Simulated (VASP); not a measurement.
Input of a VASP 6.6.1 run:

The input INCAR:

```
SYSTEM = Pb
PREC     = Accurate       ! precision mode
ENCUT    = 600            ! plane-wave cutoff, eV
EDIFF    = 1E-6           ! SCF threshold, eV
ISMEAR   = -1             ! smearing method
SIGMA    = 0.1            ! smearing width, eV
LREAL    = .False.        ! projectors in reciprocal space
LASPH    = .True.         ! aspherical terms in the spheres
NELM     = 60             ! most SCF steps
ALGO     = Normal         ! electronic algorithm
ISIF     = 3              ! what is computed and relaxed
LWAVE    = .False.        ! write WAVECAR
LCHARG   = .False.        ! write CHGCAR
GGA      = RE             ! functional
IBRION   = 2              ! ionic algorithm
NSW      = 80             ! ionic steps
EDIFFG   = -0.01          ! ionic threshold
```

Contents of KPOINTS:

```
regular mesh
0
Gamma
  10 10 6
  0 0 0
```

The input POSCAR:

```
Pb
1.0
    3.5005272341      0.0000000000      0.0000000000
   -1.7502636171      3.0315455114      0.0000000000
    0.0000000000      0.0000000000      5.7163609733
Pb
2
Direct
    0.3333333333      0.6666666667      0.2500000000
    0.6666666667      0.3333333333      0.7500000000
```

Potentials or basis: VASP PAW PBE potentials, release 64 (Pb_d).

Launch:

```bash
$ cat potpaw_PBE.64/Pb_d/POTCAR > POTCAR
$ mpirun -np 1 vasp_std > vasp.out
```

Task: Estimate the space group after relaxing (to 0.1 Å).

Result: P6_3/mmc (No. 194).

Task: Predict the band gap on the k mesh.

Result: Zero (bands 14 and 15 overlap by 6.61 eV).

Task: What does it give for the relaxed volume?

Result: 32.78 Å³/atom.

Task: What does it give for the relaxed cell?

Result: a = 3.589 Å, b = 3.589 Å, c = 5.879 Å, α = 90.00°, β = 90.00°, γ = 120.00°.

The path:
| step | energy change (eV) | largest force (eV/Å) | pressure (GPa) | volume (Å³) |
| --- | --- | --- | --- | --- |
| 1 | 0.0000 | 0.0000 | 3.30 | 60.66 |
| 2 | -0.0460 | 0.0000 | -0.42 | 66.31 |
| 3 | -0.0469 | 0.0000 | 0.02 | 65.52 |
| 4 | -0.0469 | 0.0000 | -0.03 | 65.62 |
| 5 | -0.0469 | 0.0000 | -0.01 | 65.56 |

Caveat: the PAW data sets were made with another functional, which shifts forces and pressure a little; spin-orbit coupling is left out, which moves the levels of the heavy elements.

Time and hardware: the revPBE cell relaxation behind this (2 atoms in its input) took 67 s of wall time on one MPI rank of Intel Xeon 6975P-C (Granite Rapids). The host was shared, so the time is rough.
